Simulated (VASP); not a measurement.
# HfZr3S8 (P2/m) in VASP: notebook

The runs below take HfZr3S8 through single point, with PBEsol, PBE.

Program: VASP 6.6.1. These are calculated values, not measurements. Logs are shortened: lines on timing, memory, paths and dates and some standing lists are left out, and cuts for length are marked.

## 1. The cell of the first run

Symmetry: P2/m, No. 10, monoclinic system. The conventional cell has a = 6.368 Å, b = 7.355 Å, c = 6.771 Å, α = 90.00°, β = 90.01°, γ = 90.00°. Within 3.4 Å of Zr (site symmetry 2) lie 6 S at 2.57 Å. Zr (site symmetry 2/m) has 6 S at 2.57 to 2.58 Å within 3.4 Å. Within 3.4 Å of Hf (site symmetry 2/m) lie 6 S at 2.56 Å. S (site symmetry m) has 1 Hf at 2.56 Å and 2 Zr at 2.57 Å within 3.4 Å. S (site symmetry 1) has 1 Hf at 2.56 Å and 2 Zr at 2.57 to 2.58 Å within 3.4 Å. Within 3.4 Å of S (site symmetry m) lie 3 Zr at 2.57 Å.

## 2. Single point, PBEsol

Input file INCAR:

```
SYSTEM = HfZr3S8
PREC = Accurate
ENCUT = 520
EDIFF = 1E-7
ISMEAR = 0
SIGMA = 0.02
LREAL = .FALSE.
LASPH = .TRUE.
NELM = 60
ALGO = Normal
ISIF = 2
LWAVE = .FALSE.
LCHARG = .TRUE.
GGA = PS
LELF = .TRUE.
LVHAR = .TRUE.
NBANDS = 59
```

Input file KPOINTS:

```
Automatic mesh
0
G
  4 4 4
  0 0 0
```

Input file POSCAR:

```
HfZr3S8
1.0
    6.3675194127      0.0000000000      0.0003827412
    0.0000000000      7.3554010913      0.0000000000
    0.0002955558      0.0000000000      6.7708713369
Zr Hf S
3 1 8
Direct
    0.5000000000      0.2496419494      0.0000000000
    0.0000000000      0.5000000000      0.0000000000
    0.5000000000      0.7503580506      0.0000000000
    0.0000000000      0.0000000000      0.0000000000
    0.6692686135      0.0000000000      0.7862361742
    0.1655353485      0.2482620790      0.7862742357
    0.6663152031      0.5000000000      0.7858699338
    0.1655353485      0.7517379210      0.7862742357
    0.8344646515      0.7517379210      0.2137257643
    0.3307313865      0.0000000000      0.2137638258
    0.8344646515      0.2482620790      0.2137257643
    0.3336847969      0.5000000000      0.2141300662
```

Potentials or basis: VASP PAW PBE potentials, release 64 (Zr_sv, Hf_pv, S).

Run with:

```bash
cat potpaw_PBE.64/Zr_sv/POTCAR potpaw_PBE.64/Hf_pv/POTCAR potpaw_PBE.64/S/POTCAR > POTCAR
mpirun -np 1 vasp_std > vasp.out
```

OUTCAR:

```text
SYSTEM = HfZr3S8
   PREC = Accurate
   ENCUT = 520
   EDIFF = 1E-7
   ISMEAR = 0
   LREAL = .FALSE.
   LASPH = .TRUE.
   NELM = 60
   ISIF = 2
   GGA = PS

 ion  position               nearest neighbor table
   1  0.500  0.250  0.000-   7 2.57  12 2.57  10 2.57   5 2.57  11 2.57   6 2.57   3 3.67   4 3.68
                             4 3.68   2 3.68   2 3.68   3 3.68
   2  0.000  0.500  0.000-   7 2.57  12 2.57   8 2.58   9 2.58  11 2.58   6 2.58   4 3.68   4 3.68
                             1 3.68   3 3.68   1 3.68   3 3.68
   3  0.500  0.750  0.000-   7 2.57  12 2.57  10 2.57   5 2.57   8 2.57   9 2.57   1 3.67   4 3.68
                             4 3.68   2 3.68   2 3.68   1 3.68
   4  0.000  0.000  0.000-   5 2.56  10 2.56   8 2.56   9 2.56   6 2.56  11 2.56   1 3.68   3 3.68
                             1 3.68   3 3.68   2 3.68   2 3.68
   5  0.669  0.000  0.786-   4 2.56   3 2.57   1 2.57
   6  0.166  0.248  0.786-   4 2.56   1 2.57   2 2.58
   7  0.666  0.500  0.786-   1 2.57   3 2.57   2 2.57
   8  0.166  0.752  0.786-   4 2.56   3 2.57   2 2.58
   9  0.834  0.752  0.214-   4 2.56   3 2.57   2 2.58
  10  0.331  0.000  0.214-   4 2.56   3 2.57   1 2.57
  11  0.834  0.248  0.214-   4 2.56   1 2.57   2 2.58
  12  0.334  0.500  0.214-   1 2.57   3 2.57   2 2.57

  LATTYP: Found a simple monoclinic cell.
 ALAT       =     6.3675194242
 B/A-ratio  =     1.1551438796
 C/A-ratio  =     1.0633452201
 COS(beta)  =    -0.0001037594

  Lattice vectors:

 A1 = (   6.3675194127,   0.0000000000,   0.0003827412)
 A2 = (   0.0000000000,  -7.3554010913,   0.0000000000)
 A3 = (  -0.0002955558,   0.0000000000,  -6.7708713369)

Analysis of symmetry for initial positions (statically):
=====================================================================
 Subroutine PRICEL returns:
 Original cell was already a primitive cell.

 Routine SETGRP: Setting up the symmetry group for a
 simple monoclinic supercell.

 Subroutine GETGRP returns: Found  4 space group operations
 (whereof  4 operations were pure point group operations)
 out of a pool of  4 trial point group operations.

The static configuration has the point symmetry C_2h.

Analysis of symmetry for dynamics (positions and initial velocities):
=====================================================================
 Subroutine PRICEL returns:
 Original cell was already a primitive cell.

 Routine SETGRP: Setting up the symmetry group for a
 simple monoclinic supercell.

 Subroutine GETGRP returns: Found  4 space group operations
 (whereof  4 operations were pure point group operations)
 out of a pool of  4 trial point group operations.

The dynamic configuration has the point symmetry C_2h.

 Subroutine INISYM returns: Found  4 space group operations
 (whereof  4 operations are pure point group operations),
 and found     1 'primitive' translations

----------------------------------------------------------------------------------------

                                     Primitive cell

  volume of cell :     317.1182

  direct lattice vectors                    reciprocal lattice vectors
     6.367519413  0.000000000  0.000382741     0.157047028  0.000000000 -0.000006855
     0.000000000  7.355401091  0.000000000     0.000000000  0.135954517  0.000000000
     0.000295556  0.000000000  6.770871337    -0.000008877  0.000000000  0.147691479

  length of vectors
     6.367519424  7.355401091  6.770871343     0.157047029  0.135954517  0.147691479

  position of ions in fractional coordinates (direct lattice)
     0.500000000  0.249641949  0.000000000
     0.000000000  0.500000000  0.000000000
     0.500000000  0.750358051  0.000000000
     0.000000000  0.000000000  0.000000000
     0.669268614  0.000000000  0.786236174
     0.165535349  0.248262079  0.786274236
     0.666315203  0.500000000  0.785869934
     0.165535349  0.751737921  0.786274236
     0.834464651  0.751737921  0.213725764
     0.330731386  0.000000000  0.213763826
     0.834464651  0.248262079  0.213725764
     0.333684797  0.500000000  0.214130066

  ion indices of the primitive-cell ions
   primitive index   ion index
                 1           1
                 2           2
                 3           3
                 4           4
                 5           5
                 6           6
                 7           7
                 8           8
                 9           9
                10          10
                11          11
                12          12

----------------------------------------------------------------------------------------

 KPOINTS: Automatic mesh

Automatic generation of k-mesh.
 Grid dimensions read from file:
 generate k-points for:    4    4    4

 Generating k-lattice:

  Cartesian coordinates                     Fractional coordinates (reciprocal lattice)
     0.039261757  0.000000000 -0.000001714     0.250000000  0.000000000  0.000000000
     0.000000000  0.033988629  0.000000000     0.000000000  0.250000000  0.000000000
    -0.000002219  0.000000000  0.036922870     0.000000000  0.000000000  0.250000000

  Length of vectors
     0.039261757  0.033988629  0.036922870

  Shift w.r.t. Gamma in fractional coordinates (k-lattice)
     0.000000000  0.000000000  0.000000000

 Subroutine IBZKPT returns following result:
 ===========================================

 Found     30 irreducible k-points:

 Following reciprocal coordinates:
            Coordinates               Weight
  0.000000  0.000000  0.000000      1.000000
  0.250000  0.000000 -0.000000      2.000000
  0.500000  0.000000 -0.000000      1.000000
  0.000000  0.250000  0.000000      2.000000
  0.250000  0.250000 -0.000000      4.000000
  0.500000  0.250000 -0.000000      2.000000
[... 16 lines left out ...]
  0.250000  0.000000  0.500000      2.000000
  0.500000  0.000000  0.500000      1.000000
 [... further k-points ...]
   k-points           NKPTS =     30   k-points in BZ     NKDIM =     30   number of bands    NBANDS=     59
   number of dos      NEDOS =    301   number of ions     NIONS =     12
   total plane-waves  NPLWV = 134400
   dimension x,y,z NGX =    48 NGY =   56 NGZ =   50
   dimension x,y,z NGXF=    96 NGYF=  112 NGZF=  100
   ions per type =               3   1   8
   NGX,Y,Z   is equivalent  to a cutoff of  12.53, 12.66, 12.28 a.u.
   NGXF,Y,Z  is equivalent  to a cutoff of  25.06, 25.31, 24.55 a.u.
 SYSTEM =  HfZr3S8
   PREC   = accura    normal or accurate (medium, high low for compatibility)
   ISTART =      0    job   : 0-new  1-cont  2-samecut
   ICHARG =      2    charge: 1-file 2-atom 10-const
   ISPIN  =      1    spin polarized calculation?
   LNONCOLLINEAR =      F non collinear calculations
   LSORBIT =      F    spin-orbit coupling
   LASPH  =      T    aspherical Exc in radial PAW
   ENCUT  =  520.0 eV  38.22 Ry    6.18 a.u.  11.84 13.68 12.59*2*pi/ulx,y,z
   NELM   =     60;   NELMIN=  2; NELMDL= -5     # of ELM steps
   EDIFF  = 0.1E-06   stopping-criterion for ELM
   LREAL  =      F    real-space projection
   EDIFFG = 0.1E-05   stopping-criterion for IOM
   NSW    =      0    number of steps for IOM
   IBRION =     -1    ionic relax: 0-MD 1-quasi-New 2-CG
   NFREE  =      0    steps in history (QN), initial steepest desc. (CG)
   ISIF   =      2    stress and relaxation
   ISYM   =      2    0-nonsym 1-usesym 2-fastsym
   POTIM  = 0.5000    time-step for ionic-motion
   TEBEG  =    0.0;   TEEND  =   0.0 temperature during run
   PSTRESS=    0.0 pullay stress
   NELECT =      94.0000    total number of electrons
   NUPDOWN=      -1.0000    fix difference up-down
   EMIN   =  10.00;   EMAX   =-10.00  energy-range for DOS
   EFERMI =   0.00;   METHOD = LEGACY
   ISMEAR =     0;   SIGMA  =   0.02  broadening in eV -4-tet -1-fermi 0-gaus
   EFERMI_NEDOS =   21; number of points for ismear=-14 and -15
   IALGO  =     38    algorithm
   IMIX   =      4    mixing-type and parameters
     AMIX     =   0.40;   BMIX     =  1.00
     AMIX_MAG =   1.60;   BMIX_MAG =  1.00
  volume/ion in A,a.u.               =      26.43       178.33
  Fermi-wavevector in a.u.,A,eV,Ry     =   1.091550  2.062731 16.211095  1.191482
  Thomas-Fermi vector in A             =   2.227798
   LORBIT       =      0    0 simple, 1 ext, 2 COOP (PROOUT), +10 PAW based schemes
   GGA     = PS    functional components
   LHFCALC =     F    Hartree Fock is set to
   AEXX    =    0.0000 exact exchange contribution
   IVDW    =     0    specifies the selected vdW correction
   LEPSILON=     F    determine dielectric tensor
   LRPA    =     F    only Hartree local field effects (RPA)
 non-spin polarized calculation
 Gauss-broadening in eV      SIGMA  =   0.02
  energy-cutoff  :      520.00
  volume of cell :      317.12
 maximum number of plane-waves:      8561
   NGX = 23   NGY = 27   NGZ = 25

 number of electron      94.0000015 magnetization

 Free energy of the ion-electron system (eV)
  ---------------------------------------------------
  ext. energy  EPLUGINS =         0.00000000
  ---------------------------------------------------
  free energy    TOTEN  =       -91.55334577 eV

  energy without entropy =      -91.55334577  energy(sigma->0) =      -91.55334577

 E-fermi :   2.7487     XC(G=0):  -8.7969

 val. band max:        2.5917122563   @ k =   0.0000   0.0000   0.0000
 cond. band min:       3.6471997673   @ k =   0.5000   0.0000   0.5000
 fundamental gap:      1.0554875110
 Fermi energy:         2.7487414193

 k-point     1 :       0.0000    0.0000    0.0000
  band No.  band energies     occupation
      1     -46.2157      2.00000
      2     -46.2023      2.00000
      3     -46.1984      2.00000
      4     -27.9681      2.00000
      5     -27.9664      2.00000
      6     -27.9658      2.00000
[... 1477 lines left out ...]
     58       6.3609      0.00000
     59       6.4383      0.00000

 [... further k-points ...]

------------------------ aborting loop because EDIFF is reached ----------------------------------------

  FORCE on cell =-STRESS in cart. coord.  units (eV):
  Direction    XX          YY          ZZ          XY          YZ          ZX
  --------------------------------------------------------------------------------------
  -------------------------------------------------------------------------------------
  Total       -5.9344697     -5.9218621     -3.7398843      0.0000000      0.0000000     -0.0002236
  in kB      -29.9827387    -29.9190414    -18.8950285      0.0000000      0.0000000     -0.0011296
  external PRESSURE =     -26.2656028 kB  Pullay stress =       0.0000000 kB

 VOLUME and BASIS-vectors are now :
 -----------------------------------------------------------------------------
  energy-cutoff  :      520.00
  volume of cell :      317.12
      direct lattice vectors                 reciprocal lattice vectors
     6.367519413  0.000000000  0.000382741     0.157047028  0.000000000 -0.000006855
     0.000000000  7.355401091  0.000000000     0.000000000  0.135954517  0.000000000
     0.000295556  0.000000000  6.770871337    -0.000008877  0.000000000  0.147691479

 POSITION                                       TOTAL-FORCE (eV/Angst)
 -----------------------------------------------------------------------------------
      3.18376      1.83622      0.00019        -0.000000      0.000095      0.000000
      0.00000      3.67770      0.00000        -0.000000     -0.000000      0.000000
      3.18376      5.51918      0.00019        -0.000000     -0.000095      0.000000
      0.00000      0.00000      0.00000        -0.000000     -0.000000      0.000000
      4.26181      0.00000      5.32376         0.049550     -0.000000      0.270664
      1.05428      1.82607      5.32383        -0.025235     -0.043127      0.269156
      4.24301      3.67770      5.32128         0.000862     -0.000000      0.237430
      1.05428      5.52933      5.32383        -0.025235      0.043127      0.269156
      5.31353      5.52933      1.44743         0.025235      0.043127     -0.269156
      2.10600      0.00000      1.44749        -0.049550     -0.000000     -0.270664
      5.31353      1.82607      1.44743         0.025235     -0.043127     -0.269156
      2.12481      3.67770      1.44997        -0.000862     -0.000000     -0.237430
 -----------------------------------------------------------------------------------
    total drift:                                0.000000     -0.000000      0.000000

  FREE ENERGIE OF THE ION-ELECTRON SYSTEM (eV)
  ---------------------------------------------------
  free  energy   TOTEN  =       -91.5533457717 eV

  energy  without entropy=      -91.5533457717  energy(sigma->0) =      -91.55334577
```

Wall time 12 min (1 thread of Intel Xeon (Emerald Rapids), shared host); peak memory 0.66 GiB.

What came out:

```yaml
Free_energy: -91.5533 eV
Pressure: -2.6 GPa
Largest_force: 0.275 eV/Å
Band_gap_on_the_k_mesh: 1.06 eV (least direct gap 1.10 eV)
```

Forces in eV/Å, atoms in the order of the input:
```
Zr   0.000  0.000  0.000
Zr   0.000  0.000  0.000
Zr   0.000  0.000  0.000
Hf   0.000  0.000  0.000
S    0.050  0.000  0.271
S   -0.025 -0.043  0.269
S    0.001  0.000  0.237
S   -0.025  0.043  0.269
S    0.025  0.043 -0.269
S   -0.050  0.000 -0.271
S    0.025 -0.043 -0.269
S   -0.001  0.000 -0.237
```

Caveat: the PAW data sets were made with another functional, which shifts forces and pressure a little; spin-orbit coupling is left out, which moves the levels of the heavy elements; this functional lacks dispersion, which binds layers or chains, so the pressure and a relaxed spacing across them are unreliable.

(Part 1 of 2 ends here.)
